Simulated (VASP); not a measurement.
# Ti4Ru (P6/mmm) in VASP: a series of runs

Runs on Ti4Ru. Level: PBE. Tasks: relaxation of cell and atoms, single point.

All numbers are computed with VASP 6.6.1; they aren't measurements. Logs are shortened: lines on timing, memory, paths and dates and some standing lists are left out, and cuts for length are marked.

## 1. The cell of the first run

Symmetry: P6/mmm, No. 191, hexagonal system. Conventional cell: a = 4.427 Å, b = 4.427 Å, c = 4.194 Å, α = 90.00°, β = 90.00°, γ = 120.00°. Ti (site symmetry 6/mmm) has 2 Ru at 2.10 Å and 6 Ti at 2.21 Å within 2.8 Å. Ti (site symmetry mmm) has 6 Ti at 2.21 Å within 2.9 Å. Within 2.8 Å of Ru (site symmetry 6/mmm) lie 2 Ti at 2.10 Å.

The cell was generated, and may not be a known phase.

## 2. Relaxation of cell and atoms, PBE

INCAR reads:

```
SYSTEM = Ti4Ru
PREC = Accurate
ENCUT = 500
EDIFF = 1E-7
ISMEAR = 0
SIGMA = 0.2
LREAL = .False.
LASPH = .True.
NELM = 120
ALGO = Normal
ISIF = 3
LWAVE = .False.
LCHARG = .False.
GGA = PE
IBRION = 2
NSW = 36
EDIFFG = -0.08
GGA_COMPAT = .False.
NELMIN = 4
```

KPOINTS reads:

```
Automatic mesh
0
Gamma
  4 4 4
  0 0 0
```

POSCAR reads:

```
Ti4Ru
1.0
    4.4274341700      0.0000000000      0.0000000000
   -2.2137170800      3.8342704600      0.0000000000
    0.0000000000      0.0000000000      4.1944853300
Ti Ru
4 1
Direct
    0.0000000000      0.0000000000      0.5000000000
    0.5000000000      0.0000000000      0.5000000000
    0.0000000000      0.5000000000      0.5000000000
    0.5000000000      0.5000000000      0.5000000000
    0.0000000000      0.0000000000      0.0000000000
```

Potentials or basis: VASP PAW PBE potentials, release 64 (Ti_sv, Ru_pv).

Run with:

```sh
$ cat potpaw_PBE.64/Ti_sv/POTCAR potpaw_PBE.64/Ru_pv/POTCAR > POTCAR
$ mpirun -np 1 vasp_std > vasp.out
```

OUTCAR:

```text
SYSTEM = Ti4Ru
   PREC = Accurate
   ENCUT = 500
   EDIFF = 1E-7
   ISMEAR = 0
   LREAL = .False.
   LASPH = .True.
   NELM = 120
   ISIF = 3
   GGA = PE
   IBRION = 2
   NSW = 36
   EDIFFG = -0.08
   NELMIN = 4

 ion  position               nearest neighbor table
   1  0.000  0.000  0.500-   5 2.10   5 2.10   3 2.21   3 2.21   4 2.21   4 2.21   2 2.21   2 2.21

   2  0.500  0.000  0.500-   4 2.21   4 2.21   3 2.21   3 2.21   1 2.21   1 2.21   5 3.05   5 3.05
                             5 3.05   5 3.05
   3  0.000  0.500  0.500-   1 2.21   1 2.21   2 2.21   2 2.21   4 2.21   4 2.21   5 3.05   5 3.05
                             5 3.05   5 3.05
   4  0.500  0.500  0.500-   2 2.21   2 2.21   1 2.21   1 2.21   3 2.21   3 2.21   5 3.05   5 3.05
                             5 3.05   5 3.05
   5  0.000  0.000  0.000-   1 2.10   1 2.10   3 3.05   3 3.05   3 3.05   3 3.05   4 3.05   4 3.05
                             4 3.05   4 3.05   2 3.05   2 3.05   2 3.05   2 3.05

  LATTYP: Found a hexagonal cell.
 ALAT       =     4.4274341700
 C/A-ratio  =     0.9473851375

  Lattice vectors:

 A1 = (   4.4274341700,   0.0000000000,   0.0000000000)
 A2 = (  -2.2137170800,   3.8342704600,   0.0000000000)
 A3 = (   0.0000000000,   0.0000000000,   4.1944853300)

Analysis of symmetry for initial positions (statically):
=====================================================================
 Subroutine PRICEL returns:
 Original cell was already a primitive cell.

 Routine SETGRP: Setting up the symmetry group for a
 hexagonal supercell.

 Subroutine GETGRP returns: Found 24 space group operations
 (whereof 24 operations were pure point group operations)
 out of a pool of 24 trial point group operations.

The static configuration has the point symmetry D_6h.

Analysis of symmetry for dynamics (positions and initial velocities):
=====================================================================
 Subroutine PRICEL returns:
 Original cell was already a primitive cell.

 Routine SETGRP: Setting up the symmetry group for a
 hexagonal supercell.

 Subroutine GETGRP returns: Found 24 space group operations
 (whereof 24 operations were pure point group operations)
 out of a pool of 24 trial point group operations.

The dynamic configuration has the point symmetry D_6h.

 Subroutine INISYM returns: Found 24 space group operations
 (whereof 24 operations are pure point group operations),
 and found     1 'primitive' translations

----------------------------------------------------------------------------------------
[... 91 lines left out ...]
   NFREE  =      1    steps in history (QN), initial steepest desc. (CG)
   ISIF   =      3    stress and relaxation
   ISYM   =      2    0-nonsym 1-usesym 2-fastsym
   POTIM  = 0.5000    time-step for ionic-motion
   TEBEG  =    0.0;   TEEND  =   0.0 temperature during run
   PSTRESS=    0.0 pullay stress
   NELECT =      62.0000    total number of electrons
   NUPDOWN=      -1.0000    fix difference up-down
   EMIN   =  10.00;   EMAX   =-10.00  energy-range for DOS
   EFERMI =   0.00;   METHOD = LEGACY
   ISMEAR =     0;   SIGMA  =   0.20  broadening in eV -4-tet -1-fermi 0-gaus
   EFERMI_NEDOS =   21; number of points for ismear=-14 and -15
   IALGO  =     38    algorithm
   IMIX   =      4    mixing-type and parameters
     AMIX     =   0.40;   BMIX     =  1.00
     AMIX_MAG =   1.60;   BMIX_MAG =  1.00
  volume/ion in A,a.u.               =      14.24        96.10
  Fermi-wavevector in a.u.,A,eV,Ry     =   1.563271  2.954153 33.250130  2.443816
  Thomas-Fermi vector in A             =   2.666067
   LORBIT       =      0    0 simple, 1 ext, 2 COOP (PROOUT), +10 PAW based schemes
   GGA     = PE    functional components
   LHFCALC =     F    Hartree Fock is set to
   AEXX    =    0.0000 exact exchange contribution
   IVDW    =     0    specifies the selected vdW correction
   LEPSILON=     F    determine dielectric tensor
   LRPA    =     F    only Hartree local field effects (RPA)
 conjugate gradient relaxation of ions
 non-spin polarized calculation
 Gauss-broadening in eV      SIGMA  =   0.20
  energy-cutoff  :      500.00
  volume of cell :       71.21
 maximum number of plane-waves:      1822
   NGX = 17   NGY = 17   NGZ = 15

--------------------------------------- Ionic step        1  -------------------------------------------

 number of electron      62.0000012 magnetization

 Free energy of the ion-electron system (eV)
  ---------------------------------------------------
  ext. energy  EPLUGINS =         0.00000000
  ---------------------------------------------------
  free energy    TOTEN  =       -28.25888170 eV

  energy without entropy =      -28.11962110  energy(sigma->0) =      -28.18925140

------------------------ aborting loop because EDIFF is reached ----------------------------------------

  FORCE on cell =-STRESS in cart. coord.  units (eV):
  Direction    XX          YY          ZZ          XY          YZ          ZX
  --------------------------------------------------------------------------------------
  -------------------------------------------------------------------------------------
  Total       38.1898873     38.1898872     13.8485570      0.0000000     -0.0000000      0.0000000
  in kB      859.3012096    859.3012075    311.6029562      0.0000011     -0.0000000      0.0000000
  external PRESSURE =     676.7351245 kB  Pullay stress =       0.0000000 kB
[... 26 lines left out ...]
--------------------------------------- Ionic step        2  -------------------------------------------

 number of electron      61.9999880 magnetization

 E-fermi :   3.2638     XC(G=0):  -8.9065

 val. band max:        3.2519671294   @ k =   0.2500   0.0000   0.2500
 cond. band min:       3.2754893073   @ k =   0.5000   0.0000   0.0000
 fundamental gap:      0.0235221779
 Fermi energy:         3.2638035347

 k-point     1 :       0.0000    0.0000    0.0000
  band No.  band energies     occupation
      1     -54.1352      2.00000
      2     -54.0986      2.00000
      3     -54.0986      2.00000
      4     -53.4859      2.00000
      5     -38.8900      2.00000
      6     -38.4533      2.00000
[... 585 lines left out ...]
--------------------------------------- Ionic step        5  -------------------------------------------

 number of electron      62.0000085 magnetization

 Free energy of the ion-electron system (eV)
  ---------------------------------------------------
  ext. energy  EPLUGINS =         0.00000000
  ---------------------------------------------------
  free energy    TOTEN  =       -35.11520772 eV

  energy without entropy =      -34.97018621  energy(sigma->0) =      -35.04269697

 E-fermi :   5.7708     XC(G=0): -10.2880

 val. band max:        5.7680699010   @ k =   0.2500   0.0000   0.2500
 cond. band min:       5.8016236931   @ k =   0.2500   0.2500   0.2500
 fundamental gap:      0.0335537921
 Fermi energy:         5.7708361870

 k-point     1 :       0.0000    0.0000    0.0000
  band No.  band energies     occupation
      1     -51.0949      2.00000
      2     -50.9424      2.00000
      3     -50.9424      2.00000
      4     -50.2996      2.00000
      5     -36.8665      2.00000
      6     -36.0847      2.00000
[... 501 lines left out ...]
  FREE ENERGIE OF THE ION-ELECTRON SYSTEM (eV)
  ---------------------------------------------------
  free  energy   TOTEN  =       -35.1152077167 eV

  energy  without entropy=      -34.9701862140  energy(sigma->0) =      -35.04269697

 reached required accuracy - stopping structural energy minimisation
```

OSZICAR:

```text
N       E                     dE             d eps       ncg     rms          rms(c)
DAV:   1     0.929733031961E+03    0.92973E+03   -0.32161E+04   888   0.211E+03
DAV:   2     0.780143033087E+02   -0.85172E+03   -0.83513E+03   888   0.650E+02
DAV:   3    -0.163237587721E+02   -0.94338E+02   -0.91217E+02  1353   0.198E+02
[... 87 lines left out ...]
DAV:   8    -0.351153640659E+02   -0.25281E-03   -0.73310E-04  1220   0.129E-01    0.144E-01
DAV:   9    -0.351152146460E+02    0.14942E-03   -0.78812E-04  1255   0.121E-01    0.370E-02
DAV:  10    -0.351152083747E+02    0.62713E-05   -0.13525E-04  1271   0.441E-02    0.722E-03
DAV:  11    -0.351152076834E+02    0.69127E-06   -0.74301E-06  1098   0.144E-02    0.265E-03
DAV:  12    -0.351152077167E+02   -0.33215E-07   -0.41362E-07   900   0.471E-03
   5 F= -.35115208E+02 E0= -.35042697E+02  d E =-.147668E+00
```

It took 3.3 min on 1 thread of Intel Xeon 8481C, shared host; peak memory 0.2 GiB.

Results:

| Quantity | Value |
| --- | --- |
| Free energy | -35.1152 eV |
| Relaxed volume | 21.75 Å³/atom |
| Relaxed cell | a = 5.389 Å, b = 5.389 Å, c = 4.325 Å, α = 90.00°, β = 90.00°, γ = 120.00° |
| Space group after relaxing (to 0.1 Å) | P6/mmm (No. 191) |
| Energy gained by relaxing | 1371.3 meV/atom |
| Ionic steps | 5 |
| Pressure after relaxing | 0.0 GPa |
| Band gap on the k mesh | zero (bands 31 and 32 overlap by 1.44 eV) |

The path:
| step | energy change (eV) | largest force (eV/Å) | pressure (GPa) | volume (Å³) |
| --- | --- | --- | --- | --- |
| 1 | 0.0000 | 0.0000 | 67.67 | 71.21 |
| 2 | -4.5252 | 0.0000 | -13.82 | 151.17 |
| 3 | -6.7087 | 0.0000 | -1.92 | 110.85 |
| 4 | -6.8341 | 0.0000 | 0.99 | 107.97 |
| 5 | -6.8563 | 0.0000 | -0.01 | 108.76 |

Final structure:
```
Ti Ru
1.0
     5.38866    0.00000    0.00000
    -2.69433    4.66672    0.00000
     0.00000    0.00000    4.32477
Ti Ru
4 1
Direct
  0.00000 0.00000 0.50000
  0.50000 0.00000 0.50000
  0.00000 0.50000 0.50000
  0.50000 0.50000 0.50000
  0.00000 0.00000 0.00000
```

Levels at points of the mesh, in eV from the Fermi level:
| k point | band 28 | band 29 | band 30 | band 31 | band 32 | band 33 | band 34 | band 35 |
| --- | --- | --- | --- | --- | --- | --- | --- | --- |
| (0.00, 0.00, 0.00) | -0.63 | -0.47 | -0.47 | 1.09 | 1.09 | 1.14 | 1.14 | 1.75 |
| (0.50, 0.00, 0.00) | -0.48 | -0.46 | -0.24 | -0.16 | 0.26 | 0.28 | 0.45 | 0.53 |
| (0.00, 0.00, 0.50) | -1.42 | -1.12 | -0.86 | -0.86 | -0.36 | 0.89 | 1.11 | 1.11 |
| (0.50, 0.00, 0.50) | -0.93 | -0.50 | -0.44 | -0.24 | 0.22 | 0.22 | 0.44 | 0.87 |

Caveat: the k points lie up to 0.36 Å⁻¹ apart in the final cell, too coarse for converged energies and pressures of a metal; the volume moved by over 15 % at a fixed basis, so the end points are rough.

## 3. Single point, PBE

This run uses another cell than the first one, of 17.75 Å³/atom.

INCAR reads:

```
SYSTEM = Ti4Ru
PREC = Accurate
ENCUT = 500
EDIFF = 1E-6
ISMEAR = 0
SIGMA = 0.2
LREAL = .FALSE.
LASPH = .TRUE.
NELM = 120
ALGO = Normal
ISIF = 2
LWAVE = .FALSE.
LCHARG = .FALSE.
GGA = PE
NBANDS = 39
GGA_COMPAT = .FALSE.
```

KPOINTS reads:

```
Automatic mesh
0
G
  5 5 3
  0 0 0
```

POSCAR reads:

```
Ti4Ru
1.0
    4.4008811144     -0.0000000030      0.0000000000
   -2.2004405546      3.8112748457      0.0000000000
    0.0000000000      0.0000000000      5.2920588532
Ti Ru
4 1
Direct
    0.3333333333      0.6666666667      0.7595128079
    0.6666666667      0.3333333333      0.7595128079
    0.6666666667      0.3333333333      0.2404871921
    0.3333333333      0.6666666667      0.2404871921
    0.0000000000      0.0000000000      0.0000000000
```

Potentials or basis: VASP PAW PBE potentials, release 64 (Ti_sv, Ru_pv).

Run with:

```sh
$ cat potpaw_PBE.64/Ti_sv/POTCAR potpaw_PBE.64/Ru_pv/POTCAR > POTCAR
$ mpirun -np 1 vasp_std > vasp.out
```

Run time: 37 s. Hardware: 1 thread of Intel Xeon 8481C, shared host; peak memory 0.2 GiB.

It converged, with:

```
Free energy            : -37.8705 eV
Pressure               : 0.1 GPa
Largest force          : 0.017 eV/Å
Band gap on the k mesh : zero (bands 31 and 32 overlap by 0.40 eV)
```

Forces on the atoms (eV/Å):
```
Ti   0.000  0.000  0.017
Ti   0.000  0.000  0.017
Ti   0.000  0.000 -0.017
Ti   0.000  0.000 -0.017
Ru   0.000  0.000  0.000
```

Stress tensor (GPa, compression positive):
```
0.05 0.00 0.00
0.00 0.05 0.00
0.00 0.00 0.18
```

Levels at points of the mesh, in eV from the Fermi level:
| k point | band 29 | band 30 | band 31 | band 32 | band 33 | band 34 |
| --- | --- | --- | --- | --- | --- | --- |
| (0.00, 0.00, 0.00) | -0.37 | -0.14 | 0.08 | 0.08 | 1.05 | 1.05 |

Caveat: the k points lie up to 0.40 Å⁻¹ apart.

## 4. Single point, PBE

This run uses another cell than the first one, of 22.44 Å³/atom.

INCAR reads:

```
PREC = Accurate
ENCUT = 500
EDIFF = 1E-6
ISMEAR = 0
SIGMA = 0.2
LREAL = F
LASPH = T
NELM = 120
ALGO = Normal
ISIF = 2
LWAVE = F
LCHARG = F
GGA = PE
NBANDS = 39
GGA_COMPAT = F
```

KPOINTS reads:

```
regular mesh
0
Gamma
  4 4 4
```

POSCAR reads:

```
Ti4Ru
1.0
    5.3258341867      0.0000000000      0.0000000000
   -2.6629170934      4.6123077020      0.0000000000
    0.0000000000      0.0000000000      4.5684022443
Ti Ru
4 1
Direct
    0.5000000000      0.0000000000      0.5000000000
    0.0000000000      0.5000000000      0.5000000000
    0.5000000000      0.5000000000      0.5000000000
    0.0000000000      0.0000000000      0.0000000000
    0.0000000000      0.0000000000      0.5000000000
```

Run with:

```sh
$ cat potpaw_PBE.64/Ti_sv/POTCAR potpaw_PBE.64/Ru_pv/POTCAR > POTCAR
$ mpirun -np 1 vasp_std > vasp.out
```

It took 75 s on 1 thread of Intel Xeon 8481C, shared host; peak memory 0.24 GiB.

Results (log left out):

| Item | Value |
| --- | --- |
| Free energy | -37.3220 eV |
| Pressure | -0.2 GPa |
| Band gap on the k mesh | zero (bands 31 and 32 overlap by 0.63 eV) |

Stress tensor (GPa, compression positive):
```
-0.40  0.00  0.00
 0.00 -0.40  0.00
 0.00  0.00  0.18
```

Levels at points of the mesh, in eV from the Fermi level:
```tsv
k point	band 28	band 29	band 30	band 31	band 32	band 33
(0.00, 0.00, 0.00)	-0.92	0.12	0.12	0.37	0.37	1.18
(0.50, 0.00, 0.00)	-0.79	-0.65	-0.58	-0.46	-0.11	0.33
(0.00, 0.00, 0.50)	-1.29	-0.33	-0.33	0.30	0.30	0.38
(0.50, 0.00, 0.50)	-1.15	-1.06	-0.97	-0.18	0.00	0.11
```

## 5. Relaxation of cell and atoms, PBE

This run uses another cell than the first one, of 14.52 Å³/atom.

INCAR reads:

```
PREC     = Accurate       # precision mode
ENCUT    = 500            # plane-wave cutoff, eV
EDIFF    = 1E-7           # SCF threshold, eV
ISMEAR   = 0              # smearing method
SIGMA    = 0.2            # smearing width, eV
LREAL    = F              # projectors in reciprocal space
LASPH    = T              # aspherical terms in the spheres
NELM     = 120            # most SCF steps
ALGO     = Normal         # electronic algorithm
ISIF     = 3              # what is computed and relaxed
LWAVE    = F              # write WAVECAR
LCHARG   = F              # write CHGCAR
GGA      = PE             # functional
IBRION   = 2              # ionic algorithm
NSW      = 36             # ionic steps
EDIFFG   = -0.08          # ionic threshold
GGA_COMPAT= F            
NELMIN   = 4
```

KPOINTS is that of step 4.

Changes to POSCAR since step 4:

```diff
@@ -2,5 +2,5 @@
 1.0
-    5.3258341867      0.0000000000      0.0000000000
-   -2.6629170934      4.6123077020      0.0000000000
-    0.0000000000      0.0000000000      4.5684022443
+    4.2973831600      0.0000000000      0.0000000000
+   -2.1486915800      3.7216429900      0.0000000000
+    0.0000000000      0.0000000000      4.5409126600
 Ti Ru
```

Run with:

```sh
$ cat potpaw_PBE.64/Ti_sv/POTCAR potpaw_PBE.64/Ru_pv/POTCAR > POTCAR
$ mpirun -np 1 vasp_std > vasp.out
```

Wall time 13 min (1 thread of Intel Xeon 8481C, shared host); peak memory 0.21 GiB.

It converged, with:

| Item | Value |
| --- | --- |
| Free energy | -37.1595 eV |
| Relaxed volume | 22.28 Å³/atom |
| Relaxed cell | a = 5.300 Å, b = 5.300 Å, c = 4.580 Å, α = 90.00°, β = 90.00°, γ = 120.00° |
| Space group after relaxing (to 0.1 Å) | P6/mmm (No. 191) |
| Energy gained by relaxing | 2044.8 meV/atom |
| Ionic steps | 8 |
| Pressure after relaxing | 0.0 GPa |
| Band gap on the k mesh | zero (bands 31 and 32 overlap by 0.65 eV) |

Stress tensor (GPa, compression positive):
```
 0.03  0.00  0.00
 0.00  0.03  0.00
 0.00  0.00 -0.15
```

Step by step:
| step | energy change (eV) | largest force (eV/Å) | pressure (GPa) | volume (Å³) |
| --- | --- | --- | --- | --- |
| 1 | 0.0000 | 0.0000 | 96.91 | 72.62 |
| 2 | -1.3601 | 0.0000 | -21.99 | 204.32 |
| 3 | -9.8985 | 0.0000 | -6.61 | 122.79 |
| 4 | -10.0241 | 0.0000 | -4.09 | 118.26 |
| 5 | -10.0605 | 0.0000 | -1.47 | 114.38 |
| 6 | -10.0584 | 0.0000 | -2.16 | 115.34 |
| 7 | -10.2125 | 0.0000 | -0.67 | 112.35 |
| 8 | -10.2242 | 0.0000 | -0.03 | 111.41 |

Final structure:
```yaml
crystal:
  lattice:
    - [5.29994, 0.00000, 0.00000]
    - [-2.64997, 4.58989, 0.00000]
    - [0.00000, 0.00000, 4.57968]
  atoms:
    - { symbol: Ti, position: [0.50000, 0.00000, 0.50000] }
    - { symbol: Ti, position: [0.00000, 0.50000, 0.50000] }
    - { symbol: Ti, position: [0.50000, 0.50000, 0.50000] }
    - { symbol: Ti, position: [0.00000, 0.00000, 0.00000] }
    - { symbol: Ru, position: [0.00000, 0.00000, 0.50000] }
```

Levels at points of the mesh, in eV from the Fermi level:
```
           k point  band 26  band 27  band 28  band 29  band 30  band 31  band 32  band 33  band 34  band 35
(0.00, 0.00, 0.00)    -2.57    -1.43    -0.96     0.12     0.12     0.37     0.37     1.21     1.21     1.65
(0.50, 0.00, 0.00)    -2.20    -0.81    -0.80    -0.66    -0.55    -0.48    -0.14     0.35     0.46     0.80
(0.00, 0.00, 0.50)    -2.44    -1.36    -1.32    -0.32    -0.32     0.29     0.29     0.38     0.38     0.70
(0.50, 0.00, 0.50)    -1.91    -1.22    -1.18    -1.05    -0.98    -0.20     0.00     0.11     0.20     0.74
```

Caveat: the k points lie up to 0.34 Å⁻¹ apart in the final cell, too coarse for converged energies and pressures of a metal; the volume moved by over 15 % at a fixed basis, so the end points are rough.

## 6. Overview

| task | cell | k mesh | gap on the mesh (eV) | pressure (GPa) | relaxed volume (Å³/atom) |
| --- | --- | --- | --- | --- | --- |
| relaxation of cell and atoms | relaxed from a = 4.427, b = 4.427, c = 4.194 Å, angles 90.0, 90.0, 120.0°, 5 atoms, atomic positions A | 4 × 4 × 4 | none | 0.0 | 21.75 |
| single point | a = 4.401, b = 4.401, c = 5.292 Å, angles 90.0, 90.0, 120.0°, 5 atoms, atomic positions B | 5 × 5 × 3 | none | 0.1 | - |
| single point | a = 5.326, b = 5.326, c = 4.568 Å, angles 90.0, 90.0, 120.0°, 5 atoms, atomic positions C | 4 × 4 × 4 | none | -0.2 | - |
| relaxation of cell and atoms | relaxed from a = 4.297, b = 4.297, c = 4.541 Å, angles 90.0, 90.0, 120.0°, 5 atoms, atomic positions C | 4 × 4 × 4 | none | 0.0 | 22.28 |

Alike in all rows: level PBE; potentials or basis VASP PAW PBE potentials, release 64 (Ti_sv, Ru_pv); no spin polarisation; cutoff (eV) 500; smearing gaussian 0.2 eV.

Caveats: some runs use coarse meshes; the volume moved by over 15 % at a fixed basis, so the end points are rough (at least some runs).

Total energies depend on the potentials used, so only differences within one code and one set of settings carry meaning.

The gap in the log of VASP goes by the Fermi energy; the results here count the filled bands.